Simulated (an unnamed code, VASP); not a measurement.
# One calculation of C, two programs

```
CELL_PARAMETERS angstrom
0.00000 -1.78340 -1.78340
-1.78340 0.00000 -1.78340
1.78340 1.78340 -3.56680
ATOMIC_POSITIONS crystal
C 0.72596 0.72596 0.75000
C 0.27404 0.27404 0.25000
C 0.35096 0.35096 0.87500
C 0.89904 0.89904 0.37500
```

Change from the starting cell: mode 4 (559.6 1/cm) frozen in, largest displacement +0.105 Å.

Alike in both runs: task single point; functional r2SCAN; k mesh 12 × 12 × 10; occupations gaussian, width 0.05 eV; no spin polarisation.

```csv
,VASP,unnamed code
version,VASP 6.6.1,unnamed code
potentials or method,"VASP PAW PBE potentials, release 64 (C)","scalar-relativistic, plane waves, PAW"
plane-wave cutoff (eV),660,500
valence electrons in the cell,16,16
```

```tsv
	VASP	unnamed code	unnamed code less VASP
gap on the k mesh at the Fermi level (eV)	4.00	4.03	+0.028
least direct gap on the mesh (eV)	5.61	5.65	+0.043
pressure (GPa)	-2.6	-2.7	-0.10
traceless stress, the component that is largest in VASP (GPa)	-2.68	-2.69	-0.009
rms of the force components (eV/Å)	0.844	0.845	+0.0016
```

VASP's potentials were made for PBE, not for r2SCAN. Atom by atom the forces differ by 0.002 eV/Å (rms over components).

Run times:

|  | VASP | unnamed code |
| --- | --- | --- |
| wall time | not given | 7 s |
| run on | 1 core | 2 threads |
| processor | virtual AMD Turin | Arm Neoverse V1 |
| launch command | `mpirun -np 1 vasp_std > vasp.out` | `dft run input.yaml --threads 2 --pin off --max-ram 5120MiB --backend cpu --events-out ev --progress --plain --runs-dir out` |

Each time is that of a single run on a host shared with other jobs, which can slow it. A time includes anything else that the run computed. The unnamed code was a development build. These times show the scale of the cost.
